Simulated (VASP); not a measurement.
A run of VASP 6.6.1 is set up as follows.

The input POSCAR:

```
NaB
1.0
    4.4483270000      0.1954517400      0.0086123600
    0.1945999000      4.4414519300     -0.0323514600
    2.1118870300      0.0571252200      4.9155578700
Na B
4 4
Direct
    0.2101300000      0.8474180000      0.1051890000
    0.3074880000      0.3610670000      0.4016080000
    0.8168120000      0.1421980000      0.9058400000
    0.7203850000      0.6684300000      0.5897400000
    0.1986200000      0.8419410000      0.6089430000
    0.2940730000      0.3559730000      0.8985570000
    0.7856250000      0.1290380000      0.4092000000
    0.7165750000      0.6456270000      0.1156400000
```

The input INCAR.step1:

```
PREC = Accurate ; ENCUT = 520
ISMEAR = -1 ; SIGMA = 0.1
LREAL = False ; LASPH = True
NELM = 100 ; NBANDS = 30
GGA = PE ; ALGO = Normal
EDIFF = 1E-4 ; LWAVE = True
LCHARG = False
```

INCAR.step2

```
PREC = Accurate ; ENCUT = 520
EDIFF = 1E-7 ; ISMEAR = -1
SIGMA = 0.1 ; LREAL = False
LASPH = True ; NELM = 100
ALGO = Normal ; ISIF = 2
LWAVE = False ; LCHARG = False
METAGGA = R2SCAN ; LMIXTAU = True
NBANDS = 30 ; ISTART = 1
```

File KPOINTS:

```
Automatic mesh
0
Gamma
  5 4 4
  0.5 0 0
```

Potentials or basis: VASP PAW PBE potentials, release 64 (Na_pv, B).

Launch:

```console
$ cat potpaw_PBE.64/Na_pv/POTCAR potpaw_PBE.64/B/POTCAR > POTCAR
$ cp INCAR.step1 INCAR
$ mpirun -np 1 vasp_std > vasp.out
$ cp INCAR.step2 INCAR
$ mpirun -np 1 vasp_std > vasp.out
```

(1) Predict the largest force.

(2) What does it give for the band gap on the k mesh?

Results:

(1) 1.629 eV/Å.

(2) zero (bands 20 and 21 overlap by 1.22 eV).

Caveat: the PAW data sets were made with another functional, which shifts forces and pressure a little.

Cost: the r2SCAN single point behind this (8 atoms in its input) took 3.1 min of wall time on one MPI rank of Intel Xeon 6975P-C (Granite Rapids). The host was shared with other jobs, which can slow a run.
